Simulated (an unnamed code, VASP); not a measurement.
## Two plane-wave programs on SnS2

File INCAR:

```
ALGO = Normal
EDIFF = 1E-6
ENCUT = 500
GGA = PE
GGA_COMPAT = False
ISIF = 2
ISMEAR = 0
IVDW = 12
LASPH = True
LCHARG = False
LREAL = False
LWAVE = False
NBANDS = 20
NELM = 120
PREC = Accurate
SIGMA = 0.05
```

Contents of KPOINTS:

```
k-points
0
Gamma
  12 12 6
```

File POSCAR:

```
SnS2
1.0
    3.6697414776      0.0000000000      0.0000000000
   -1.8348707388      3.1145275580      0.0000000000
    0.0000000000      0.0000000000      5.7999210185
Sn S
1 2
Direct
    0.0000000000      0.0000000000      0.0000000000
    0.6666666667      0.3333333333      0.2548559188
    0.3333333333      0.6666666667      0.7451440812
```

Input for the unnamed code:

```yaml
crystal:
  lattice:
    - [3.6697414776, 0.0, 0.0]
    - [-1.8348707388, 3.114527558, 0.0]
    - [0.0, 0.0, 5.7999210185]
  atoms:
    - { symbol: Sn, position: [0.0, 0.0, 0.0] }
    - { symbol: S, position: [0.6666666667, 0.3333333333, 0.2548559188] }
    - { symbol: S, position: [0.3333333333, 0.6666666667, 0.7451440812] }
basis:
  ecutwfc: 420
kpoints:
  mp_grid: { grid: [12, 12, 6] }
hamiltonian:
  xc: pbe
  dispersion: d3bj
scf:
  occupations: { method: gaussian, width: 0.05 }
output:
  forces: true
  stress: true
  eigenvalues: true
```

Change from the starting cell: strain -0.0200 x Voigt [0, 1, 0, 0, 0, 0], atoms carried along.

Alike in both runs: task single point; functional PBE; dispersion D3(BJ); k mesh 12 × 12 × 6; occupations gaussian, width 0.05 eV; no spin polarisation.

```csv
,VASP,unnamed code
version,VASP 6.6.1,unnamed code
potentials or method,"VASP PAW PBE potentials, release 64 (Sn_d, S)","scalar-relativistic, plane waves, PAW"
plane-wave cutoff (eV),500,420
valence electrons in the cell,26,26
```

The unnamed code gave:

- gap on the k mesh at the Fermi level (eV): 1.23
- least direct gap on the mesh (eV): 1.91
- pressure (GPa): 1.8
- traceless stress, the component that is largest in VASP (GPa): 1.30
- rms of the force components (eV/Å): 0.063

Q: Which values does VASP return?

A: gap on the k mesh at the Fermi level (eV): 1.24; least direct gap on the mesh (eV): 1.93; pressure (GPa): 1.6; traceless stress, the component that is largest in VASP (GPa): 1.28; rms of the force components (eV/Å): 0.059.

Atom by atom the forces differ by 0.004 eV/Å (rms over components).

Run times:

- unnamed code: 15 s of wall time on 1 thread of an Intel Xeon Platinum 8259CL (Skylake/Cascade Lake), started by `dft run input.yaml --threads 1 --pin off --max-ram 2560MiB --backend cpu --events-out ev --progress --plain --runs-dir out`.

Each time is that of a single run on a shared host, so it is rough. A time includes anything else that the run computed. The unnamed code was a development build. These times show the scale of the cost.
